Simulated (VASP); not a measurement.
A run of VASP 6.6.1:

The input INCAR:

```
SYSTEM = Al2GaN3
ALGO = Normal ; EDIFF = 1E-6
ENCUT = 600 ; GGA = PE
GGA_COMPAT = .False. ; ISIF = 2
ISMEAR = 0 ; LASPH = .True.
LCHARG = .True. ; LELF = .True.
LREAL = .False. ; LVHAR = .True.
LWAVE = .False. ; NBANDS = 46
NELM = 120 ; PREC = Accurate
SIGMA = 0.01
```

KPOINTS

```
k-points
0
Gamma
  6 6 6
  0 0 0
```

POSCAR

```
Al2GaN3
1.0
    5.4684966422      0.0000000000      0.0000000000
   -2.7342483211      4.7358570127      0.0000000000
    0.0000000000      0.0000000000      5.1037066490
Al Ga N
4 2 6
Direct
    0.6688037239      0.0000000000      0.9972592712
    0.3311962761      0.3311962761      0.9972592712
    0.0000000000      0.6688037239      0.9972592712
    0.0000000000      0.0000000000      0.4986446752
    0.6666666667      0.3333333333      0.4985577224
    0.3333333333      0.6666666667      0.4985577224
    0.6755295030      0.0000000000      0.3715340326
    0.3244704970      0.3244704970      0.3715340326
    0.0000000000      0.6755295030      0.3715340326
    0.0000000000      0.0000000000      0.8738132129
    0.6666666667      0.3333333333      0.8870228778
    0.3333333333      0.6666666667      0.8870228778
```

Potentials or basis: VASP PAW PBE potentials, release 64 (Al, Ga_d, N).

The run is started by

```sh
$ cat potpaw_PBE.64/Al/POTCAR potpaw_PBE.64/Ga_d/POTCAR potpaw_PBE.64/N/POTCAR > POTCAR
$ mpirun -np 1 vasp_std > vasp.out
```

Hardware: 1 thread of Oxide Virtual Turin-like Processor (shared host).

Q: Estimate the wall time of this run.

A: Run time: 7.4 min on 1 thread of Oxide Virtual Turin-like Processor, on a shared host, peak memory 0.38 GiB. Counts: scf iterations 15, k points 34.
